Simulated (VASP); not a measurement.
Input of a VASP 6.6.1 run:

Contents of INCAR:

```
PREC = Accurate ; ENCUT = 500
EDIFF = 1E-6 ; ISMEAR = 0
SIGMA = 0.1 ; LREAL = F
LASPH = T ; NELM = 120
ALGO = Normal ; ISIF = 2
LWAVE = F ; LCHARG = F
GGA = PE ; NBANDS = 43
GGA_COMPAT = F
```

Contents of KPOINTS:

```
regular mesh
0
Gamma
  6 6 2
```

File POSCAR:

```
W2Se
1.0
    3.1776524728      0.0000000000      0.0000000000
   -1.5888262364      2.7519277659      0.0000000000
    0.0000000000      0.0000000000     12.6624054023
W Se
4 2
Direct
    0.0000000000      0.0000000000      0.5864516169
    0.0000000000      0.0000000000      0.0864516169
    0.3333333333      0.6666666667      0.7295169682
    0.6666666667      0.3333333333      0.2295169682
    0.0000000000      0.0000000000      0.3778759849
    0.0000000000      0.0000000000      0.8778759849
```

Potentials or basis: VASP PAW PBE potentials, release 64 (W_sv, Se).

Run with:

```console
$ cat potpaw_PBE.64/W_sv/POTCAR potpaw_PBE.64/Se/POTCAR > POTCAR
$ mpirun -np 1 vasp_std > vasp.out
```

**Question.** Estimate the pressure.

**Answer.** 0.6 GPa.

**Question.** Estimate the largest force.

**Answer.** 0.003 eV/Å.

**Question.** Predict the band gap on the k mesh.

**Answer.** Zero (bands 34 and 35 overlap by 0.36 eV).

Stress tensor (GPa, compression positive):
```
0.55 0.00 0.00
0.00 0.55 0.00
0.00 0.00 0.75
```

Caveat: the k points lie up to 0.38 Å⁻¹ apart; spin-orbit coupling is left out, which moves the levels of the heavy elements.

The PBE single point behind this (6 atoms in its input) needed 77 s of wall time on one MPI rank of Intel Xeon (Emerald Rapids). The host was shared with other jobs, which can slow a run.
